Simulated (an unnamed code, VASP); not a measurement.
# One calculation of C, two programs

Contents of INCAR:

```
PREC = Accurate
ENCUT = 1300
EDIFF = 1E-6
ISMEAR = -1
SIGMA = 0.02
LREAL = F
LASPH = T
NELM = 120
ALGO = Normal
ISIF = 2
LWAVE = F
LCHARG = F
NBANDS = 16
GGA_COMPAT = F
```

KPOINTS

```
Automatic mesh
0
Gamma
  10 7 10
```

File POSCAR:

```
C
1.0
   -1.7658614235      1.7658614235      0.0000000000
    0.0000000000      0.0000000000      3.5317228470
    1.7658614235      1.7658614235      0.0000000000
C
4
Direct
    0.5000000000      0.3750000000      0.2500000000
    0.0000000000      0.8750000000      0.7500000000
    0.0000000000      0.1250000000      0.2500000000
    0.5000000000      0.6250000000      0.7500000000
```

Input for the unnamed code:

```yaml
crystal:
  lattice:
    - [-1.7658614235, 1.7658614235, 0.0]
    - [0.0, 0.0, 3.531722847]
    - [1.7658614235, 1.7658614235, 0.0]
  atoms:
    - { symbol: C, position: [0.5, 0.375, 0.25] }
    - { symbol: C, position: [0.0, 0.875, 0.75] }
    - { symbol: C, position: [0.0, 0.125, 0.25] }
    - { symbol: C, position: [0.5, 0.625, 0.75] }
kpoints:
  mp_grid: { grid: [10, 7, 10] }
scf:
  occupations: { method: fermi_dirac, width: 0.02 }
hamiltonian:
  xc: lda
  pseudopotentials: { kind: paw }
output:
  forces: true
  stress: true
  eigenvalues: true
  write_density: true
  write_potential: true
  elf: true
  volumetric_format: npy
```

Alike in both runs: task single point; functional LDA; k mesh 10 × 7 × 10; occupations fermi-dirac, width 0.02 eV; no spin polarisation.

|  | VASP | unnamed code |
| --- | --- | --- |
| version | VASP 6.6.1 | unnamed code |
| potentials or method | VASP PAW LDA potentials, release 64 (C_h) | PAW with the unnamed code's default frozen-core files, scalar-relativistic |
| plane-wave cutoff (eV) | 1300 | 420 |
| valence electrons in the cell | 16 | 16 |

```tsv
	VASP	unnamed code	unnamed code less VASP
gap on the k mesh at the Fermi level (eV)	4.17	4.17	-0.001
pressure (GPa)	0.9	0.0	-0.92
```

LDA's correlation is that of Perdew and Zunger in VASP and of Perdew and Wang (1992) in the unnamed code.

How long it took:

|  | unnamed code | VASP |
| --- | --- | --- |
| wall time | 1.4 s | not given |
| run on | 1 thread | 1 core |
| processor | Intel Xeon Platinum 8488C (Sapphire Rapids) | Intel Xeon 6975P-C (Granite Rapids) |
| launch command | `dft run input.yaml --threads 1 --pin off --max-ram 3584MiB --backend cpu --events-out ev --progress --plain --runs-dir out` | `mpirun -np 1 vasp_std > vasp.out` |

Each time is that of a single run on a shared host, so it is rough. A run may also have computed things that aren't shown. The unnamed code was a development build. These times show the scale of the cost.
